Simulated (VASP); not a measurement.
Write the native input for VASP 6.6.1 that does the following.

| Quantity | Value |
| --- | --- |
| Task | single point |
| Functional | r2SCAN |
| Dispersion | rVV10 |
| Potentials or basis | VASP PAW PBE potentials, release 64 (Ti_sv, N) |
| Cutoff | 660 eV |
| k mesh | 18 × 18 × 18 |
| Occupations | gaussian, width 0.1 eV |
| Spin | no spin polarisation |
| Dipole correction | no |
| Further INCAR settings | ALGO = Normal; EDIFF = 1e-06; NBANDS = 16 |

Crystal: TiN.

```
Ti N
1.0
     0.00000    2.11279    2.11279
     2.11279    0.00000    2.11279
     2.11279    2.11279    0.00000
Ti N
1 1
Direct
  0.00000 0.00000 0.00000
  0.50000 0.50000 0.50000
```

The input as run:

POSCAR

```
TiN
1.0
    0.0000000000      2.1127902630      2.1127902630
    2.1127902630      0.0000000000      2.1127902630
    2.1127902630      2.1127902630      0.0000000000
Ti N
1 1
Direct
    0.0000000000      0.0000000000      0.0000000000
    0.5000000000      0.5000000000      0.5000000000
```

INCAR.step1

```
PREC     = Accurate       # precision mode
ENCUT    = 660            # plane-wave cutoff, eV
ISMEAR   = 0              # smearing method
SIGMA    = 0.1            # smearing width, eV
LREAL    = F              # projectors in reciprocal space
LASPH    = T              # aspherical terms in the spheres
NELM     = 120            # most SCF steps
NBANDS   = 16             # bands
GGA      = PE             # functional
ALGO     = Normal         # electronic algorithm
EDIFF    = 1E-5           # SCF threshold, eV
LWAVE    = T              # write WAVECAR
LCHARG   = F              # write CHGCAR
GGA_COMPAT= F
```

INCAR.step2

```
PREC     = Accurate       # precision mode
ENCUT    = 660            # plane-wave cutoff, eV
EDIFF    = 1E-6           # SCF threshold, eV
ISMEAR   = 0              # smearing method
SIGMA    = 0.1            # smearing width, eV
LREAL    = F              # projectors in reciprocal space
LASPH    = T              # aspherical terms in the spheres
NELM     = 120            # most SCF steps
ALGO     = Normal         # electronic algorithm
ISIF     = 2              # what is computed and relaxed
LWAVE    = F              # write WAVECAR
LCHARG   = T              # write CHGCAR
METAGGA  = R2SCAN         # meta-GGA
LMIXTAU  = T            
LUSE_VDW = T            
IVDW_NL  = 2            
BPARAM   = 11.95        
CPARAM   = 0.0093       
LELF     = T              # ELF
LVHAR    = T            
NBANDS   = 16             # bands
ISTART   = 1            
GGA_COMPAT= F
```

KPOINTS

```
regular mesh
0
Gamma
  18 18 18
```

Potentials or basis: VASP PAW PBE potentials, release 64 (Ti_sv, N).

Run with:

```bash
$ cat potpaw_PBE.64/Ti_sv/POTCAR potpaw_PBE.64/N/POTCAR > POTCAR
$ cp INCAR.step1 INCAR
$ mpirun -np 1 vasp_std > vasp.out
$ cp INCAR.step2 INCAR
$ mpirun -np 1 vasp_std > vasp.out
```

It gave:

```yaml
Pressure: 1.5 GPa
Band_gap_on_the_k_mesh: zero (an odd number of electrons rules out a gap without spin polarisation)
```

Caveat: the PAW data sets were made with another functional, which shifts forces and pressure a little; an odd number of electrons without spin polarisation forces a metal; a magnetic or distorted state may lie lower.

It took 6.4 min on 1 thread of Intel Xeon 8481C, with other jobs on the host, peak memory 0.32 GiB.
